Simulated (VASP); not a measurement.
Set up this calculation in VASP 6.6.1, as the native input.

```
Task                   : electric field gradients
Functional             : PBE
Potentials or basis    : VASP PAW PBE potentials, release 64 (Ti_sv, O)
Cutoff                 : 520 eV
k mesh                 : 5 × 4 × 4
Occupations            : fermi-dirac, width 0.02 eV
Spin                   : no spin polarisation
Dipole correction      : no
Further INCAR settings : ALGO = Normal; EDIFF = 1e-08; NBANDS = 60
```

The structure of TiO2 lies in POSCAR:

```
TiO2
1.0
    4.5453495500      0.0000000000      0.0000000000
    0.0000000000      5.5196194400      0.0000000000
    0.0000000000      0.0000000000      4.9091968600
Ti O
4 8
Direct
    0.5000000000      0.6729909300      0.7500000000
    0.0000000000      0.8270090700      0.2500000000
    0.5000000000      0.3270090700      0.2500000000
    0.0000000000      0.1729909300      0.7500000000
    0.7285493800      0.6182753600      0.0813509200
    0.2285493800      0.8817246400      0.9186490800
    0.7714506200      0.8817246400      0.5813509200
    0.2714506200      0.6182753600      0.4186490800
    0.7285493800      0.3817246400      0.5813509200
    0.2285493800      0.1182753600      0.4186490800
    0.7714506200      0.1182753600      0.0813509200
    0.2714506200      0.3817246400      0.9186490800
```

These files were run (other wordings do the same):

INCAR

```
SYSTEM = TiO2
  PREC = Accurate
  ENCUT = 520
  EDIFF = 1E-8
  ISMEAR = -1
  SIGMA = 0.02
  LREAL = .FALSE.
  LASPH = .TRUE.
  NELM = 120
  ALGO = Normal
  ISIF = 2
  LWAVE = .FALSE.
  LCHARG = .FALSE.
  GGA = PE
  LEFG = .TRUE.
  NBANDS = 60
  GGA_COMPAT = .FALSE.
```

KPOINTS

```
regular mesh
0
G
  5 4 4
  0 0 0
```

Potentials or basis: VASP PAW PBE potentials, release 64 (Ti_sv, O).

Run with:

```sh
$ cat potpaw_PBE.64/Ti_sv/POTCAR potpaw_PBE.64/O/POTCAR > POTCAR
$ mpirun -np 1 vasp_std > vasp.out
```

Results of the run:

```
Pressure                                : 4.8 GPa
Largest force                           : 0.086 eV/Å
Band gap on the k mesh                  : 2.60 eV (least direct gap 2.65 eV)
Largest electric field gradient by atom : Ti +25.8; O -26.0 V/Å²
```

Caveat: the cell stands under pressure; without QUAD_EFG the Cq values of the log hold for a quadrupole moment of 1 mb, not for the nuclei.

Run time: 5.8 min on 1 thread of Oxide Virtual Turin-like Processor (shared host), peak memory 0.27 GiB.
